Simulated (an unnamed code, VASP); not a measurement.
# Cu: VASP beside the unnamed code

File INCAR:

```
SYSTEM = Cu
PREC = Accurate
ENCUT = 520
EDIFF = 1E-6
ISMEAR = 0
SIGMA = 0.15
LREAL = .FALSE.
LASPH = .TRUE.
NELM = 100
ALGO = Fast
ISIF = 2
LWAVE = .FALSE.
LCHARG = .FALSE.
GGA = PS
NBANDS = 18
```

Contents of KPOINTS:

```
Automatic mesh
0
G
  24 24 12
  0 0 0
```

The input POSCAR:

```
Cu
1.0
    2.5889164541      0.0000000000      0.0000000000
   -1.2944582270      2.2420674175      0.0000000000
    0.0000000000      0.0000000000      3.9012382046
Cu
2
Direct
    0.3333333333      0.6666666667      0.2500000000
    0.6666666667      0.3333333333      0.7500000000
```

Input for the unnamed code:

```yaml
crystal:
  lattice:
    - [2.5889164541, 0.0, 0.0]
    - [-1.294458227, 2.2420674175, 0.0]
    - [0.0, 0.0, 3.9012382046]
  atoms:
    - { symbol: Cu, position: [0.3333333333, 0.6666666667, 0.25] }
    - { symbol: Cu, position: [0.6666666667, 0.3333333333, 0.75] }
basis:
  ecutwfc: 520.0
kpoints:
  mp_grid: { grid: [24, 24, 12] }
hamiltonian:
  xc: pbesol
  pseudopotentials: { kind: paw }
scf:
  occupations: { method: gaussian, width: 0.15 }
output:
  forces: true
  stress: true
  eigenvalues: true
```

Alike in both runs: task single point; functional PBEsol; k mesh 24 × 24 × 12; occupations gaussian, width 0.15 eV; no spin polarisation.

|  | VASP | unnamed code |
| --- | --- | --- |
| version | VASP 6.6.1 | unnamed code |
| potentials or method | VASP PAW PBE potentials, release 64 (Cu) | scalar-relativistic, plane waves, PAW |
| plane-wave cutoff (eV) | 520 | 520 |
| valence electrons in the cell | 22 | 38 |

The unnamed code gave:

* gap on the k mesh at the Fermi level (eV): none
* pressure (GPa): 1.2
* traceless stress, the component that is largest in VASP (GPa): 10.24

Q: Which values does VASP return?

A: gap on the k mesh at the Fermi level (eV): none; pressure (GPa): 1.9; traceless stress, the component that is largest in VASP (GPa): 10.16.

VASP's potentials were made for PBE, not for PBEsol. A gap of «none» marks a metal or a gap that the smearing closes. The functional is the same, so the differences come from potentials, cutoffs and numerics. VASP's potentials hold 22 valence electrons a cell and the unnamed code's 38, so a difference there can come from the potentials and not from the codes.

Cost of the runs:

- unnamed code: 28 s of wall time on 1 thread of an Arm Neoverse N1, started by `dft run input.yaml --threads 1 --pin off --max-ram 2048MiB --backend cpu --events-out ev --progress --plain --runs-dir out`.

Each run was timed once on a host shared with other jobs, which can slow it. A time includes anything else that the run computed. The unnamed code was a development build.
